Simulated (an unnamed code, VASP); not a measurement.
**Tl2S3: VASP beside the unnamed code**

```xyz
5
Lattice="5.4742 0.0000 0.0000 0.0000 5.4742 0.0000 0.0000 0.0000 4.8708" Properties=species:S:1:pos:R:3 pbc="T T T"
Tl    0.0000    2.7371    0.0000
Tl    2.7371    0.0000    0.0000
S     0.0000    0.0000    1.4722
S     0.0000    0.0000    3.3986
S     2.7371    2.7371    2.4354
```

Alike in both runs: functional PBE; k mesh 4 × 4 × 2; occupations gaussian, width 0.1 eV; no spin polarisation.

The unnamed code relaxed the structure, and its values are those at the end. VASP's run is a single point on that final structure, the one shown.

|  | VASP | unnamed code |
| --- | --- | --- |
| version | VASP 6.6.1 | unnamed code |
| potentials or method | VASP PAW PBE potentials, release 64 (Tl_d, S) | scalar-relativistic, plane waves, PAW |
| plane-wave cutoff (eV) | 520 | 420 |
| valence electrons in the cell | 44 | 44 |

|  | VASP | unnamed code | unnamed code less VASP |
| --- | --- | --- | --- |
| gap on the k mesh at the Fermi level (eV) | none | none | - |
| pressure (GPa) | -0.2 | 0.0 | +0.19 |
| rms of the force components (eV/Å) | 0.082 | 0.003 | -0.0791 |

A gap of «none» marks a metal or a gap that the smearing closes. The functional is the same, so the differences come from potentials, cutoffs and numerics.

The k mesh is coarse, so the values compare programs but aren't converged. Spin-orbit coupling is off throughout.

How long it took:

- unnamed code: 62 s of wall time on 1 thread of an Arm Neoverse V1, started by `dft run input.yaml --threads 1 --pin off --max-ram 2560MiB --backend cpu --events-out ev --progress --plain --runs-dir out`.

Each time is that of a single run on a host shared with other jobs, which can slow it. The unnamed code's time covers its whole relaxation, of 19 steps. The unnamed code was a development build.
